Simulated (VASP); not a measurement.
Set up this calculation in VASP 6.6.1, as the native input.

| Item | Value |
| --- | --- |
| Task | single point |
| Functional | PBE |
| Potentials or basis | VASP PAW PBE potentials, release 64 (H) |
| Cutoff | 400 eV |
| k mesh | 1 × 1 × 1 |
| Occupations | gaussian, width 0.01 eV |
| Spin | no spin polarisation |
| Dipole correction | no |
| Further INCAR settings | ALGO = Normal; EDIFF = 1e-06; NBANDS = 8; NELMDL = -8 |

The structure of H2 lies in POSCAR:

```
H
1.0
    8.0000000000      0.0000000000      0.0000000000
    0.0000000000      8.0000000000      0.0000000000
    0.0000000000      0.0000000000      8.0000000000
H
2
Direct
    0.5000000000      0.5000000000      0.4000000000
    0.5000000000      0.5000000000      0.6000000000
```

These files were run (other wordings do the same):

INCAR

```
SYSTEM = H
ALGO = Normal ; EDIFF = 1E-6
ENCUT = 400 ; GGA = PE
GGA_COMPAT = .FALSE. ; ISIF = 2
ISMEAR = 0 ; LASPH = .TRUE.
LCHARG = .TRUE. ; LELF = .TRUE.
LREAL = .FALSE. ; LVHAR = .TRUE.
LWAVE = .FALSE. ; NBANDS = 8
NELM = 120 ; NELMDL = -8
PREC = Accurate ; SIGMA = 0.01
```

KPOINTS

```
k-points
0
G
  1 1 1
  0 0 0
```

Potentials or basis: VASP PAW PBE potentials, release 64 (H).

Command:

```console
$ cat potpaw_PBE.64/H/POTCAR > POTCAR
$ mpirun -np 1 vasp_gam > vasp.out
```

Results of the run:

```json
{"Largest force": "3.764 eV/Å", "Gap between the frontier levels": "4.22 eV"}
```

Wall time 15 s on 1 thread of Intel(R) Xeon(R) Platinum 8375C CPU @ 2.90GHz (Ice Lake), with other jobs on the host, peak memory 0.36 GiB.
